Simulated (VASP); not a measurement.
Input of a VASP 6.6.1 run:

POSCAR

```
BeS
1.0
   -0.0225586397      2.4204956095      2.4204956095
    2.4204956095     -0.0225586397      2.4204956095
    2.4204956095      2.4204956095     -0.0225586397
Be S
1 1
Direct
   -0.0005082522     -0.0005082522     -0.0005082522
    0.2505082522      0.2505082522      0.2505082522
```

INCAR.step1

```
PREC = Accurate
ENCUT = 500
EDIFF = 1E-8
ISMEAR = 0
SIGMA = 0.01
LREAL = False
LASPH = True
NELM = 100
ALGO = Normal
LWAVE = True
LCHARG = False
GGA = PS
```

INCAR.step2

```
PREC = Accurate
ENCUT = 500
EDIFF = 1E-8
ISMEAR = 0
SIGMA = 0.01
LREAL = False
LASPH = True
NELM = 1
ALGO = Exact
LWAVE = True
LCHARG = False
GGA = PS
NBANDS = 69
LOPTICS = True
ISTART = 1
```

The input INCAR.step3:

```
PREC = Accurate
ENCUT = 500
EDIFF = 1E-8
ISMEAR = 0
SIGMA = 0.01
LREAL = False
LASPH = True
ALGO = EVGW0
LWAVE = False
LCHARG = False
GGA = PS
NELMGW = 1
NBANDS = 69
ENCUTGW = 100.0
NOMEGA = 48
PRECFOCK = Fast
ISTART = 1
NBANDSGW = 12
```

Contents of KPOINTS:

```
regular mesh
0
Gamma
  6 6 6
```

Potentials or basis: VASP PAW PBE potentials, release 64 (Be_GW, S_GW).

Run with:

```bash
$ cat potpaw_PBE.64/Be_GW/POTCAR potpaw_PBE.64/S_GW/POTCAR > POTCAR
$ cp INCAR.step1 INCAR
$ mpirun -np 1 vasp_std > vasp.out
$ cp INCAR.step2 INCAR
$ mpirun -np 1 vasp_std > vasp.out
$ cp INCAR.step3 INCAR
$ mpirun -np 1 vasp_std > vasp.out
```

Task: What does it give for the quasiparticle gap?

Result: 4.18 eV.

Task: What does it give for the least direct quasiparticle gap?

Result: 7.01 eV.

Task: Predict the least direct gap of the starting levels on the mesh.

Result: 5.45 eV.

Task: What does it give for the band gap of the starting levels on the mesh?

Result: 2.87 eV.

Caveat: the k points lie up to 0.37 Å⁻¹ apart; bands, screening cutoff and mesh are small and nothing is extrapolated, so the quasiparticle values aren't converged.

Timing: the VASP run behind this (2 atoms in its input) took 11 min of wall time on one MPI rank of Intel Xeon 8259CL. The host was shared, so the time is rough.
